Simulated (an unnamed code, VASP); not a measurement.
## One calculation of GaAs, two programs

File INCAR:

```
SYSTEM = GaAs
ALGO     = Normal         ! electronic algorithm
EDIFF    = 1E-6           ! SCF threshold, eV
EDIFFG   = -0.005         ! ionic threshold
ENCUT    = 600            ! plane-wave cutoff, eV
GGA      = PE             ! functional
IBRION   = 2              ! ionic algorithm
ISIF     = 3              ! what is computed and relaxed
ISMEAR   = -1             ! smearing method
LASPH    = .TRUE.         ! aspherical terms in the spheres
LCHARG   = .FALSE.        ! write CHGCAR
LREAL    = .FALSE.        ! projectors in reciprocal space
LWAVE    = .FALSE.        ! write WAVECAR
NELM     = 60             ! most SCF steps
NSW      = 60             ! ionic steps
PREC     = Accurate       ! precision mode
SIGMA    = 0.08           ! smearing width, eV
```

File KPOINTS:

```
k-points
0
G
  15 15 15
  0 0 0
```

File POSCAR:

```
GaAs
1.0
    0.0000000000      2.5094205343      2.5094205343
    2.5094205343      0.0000000000      2.5094205343
    2.5094205343      2.5094205343      0.0000000000
Ga As
1 1
Direct
    0.0000000000      0.0000000000      0.0000000000
    0.5000000000      0.5000000000      0.5000000000
```

Input for the unnamed code:

```yaml
crystal:
  lattice:
    - [0.0, 2.5094205343, 2.5094205343]
    - [2.5094205343, 0.0, 2.5094205343]
    - [2.5094205343, 2.5094205343, 0.0]
  atoms:
    - { symbol: Ga, position: [0.0, 0.0, 0.0] }
    - { symbol: As, position: [0.5, 0.5, 0.5] }
kpoints:
  mp_grid: { grid: [15, 15, 15] }
scf:
  occupations: { method: fermi_dirac, width: 0.08 }
hamiltonian:
  xc: pbe
  pseudopotentials: { kind: paw }
output:
  forces: true
  stress: true
relax:
  f_tol: 0.005
  max_steps: 40
  cell: {}
```

Alike in both runs: task relaxation of cell and atoms; functional PBE; k mesh 15 × 15 × 15; occupations fermi-dirac, width 0.08 eV; no spin polarisation.

|  | VASP | unnamed code |
| --- | --- | --- |
| version | VASP 6.6.1 | unnamed code |
| potentials or method | VASP PAW PBE potentials, release 64 (Ga_d, As) | PAW with the unnamed code's default frozen-core files, scalar-relativistic |
| plane-wave cutoff (eV) | 600 | 420 |
| valence electrons in the cell | 18 | 28 |

VASP gave:

| Quantity | Value |
| --- | --- |
| relaxed volume (Å³/atom) | 19.65 |
| relaxed cell length with the largest relative difference (Å) | 3.816 |

**Question.** Which values does the unnamed code return?

**Answer.** Relaxed volume (Å³/atom): 19.60; relaxed cell length with the largest relative difference (Å): 3.813.

VASP's potentials hold 18 valence electrons a cell and the unnamed code's 28, so a difference there can come from the potentials and not from the codes.

Noted on VASP's run: the volume moved by over 15 %.

Cost of the runs:

|  | unnamed code | VASP |
| --- | --- | --- |
| wall time | 30 s | not given |
| run on | 1 thread | 1 core |
| processor | Arm Neoverse V1 | Intel Xeon Platinum 8488C (Sapphire Rapids) |
| launch command | `dft run input.yaml --threads 1 --pin off --max-ram 2048MiB --backend cpu --events-out ev --progress --plain --runs-dir out` | `mpirun -np 1 vasp_std > vasp.out` |

Each run was timed once on a host shared with other jobs, which can slow it. The unnamed code's time covers its whole relaxation, of 8 steps. The unnamed code was a development build. These times show the scale of the cost.
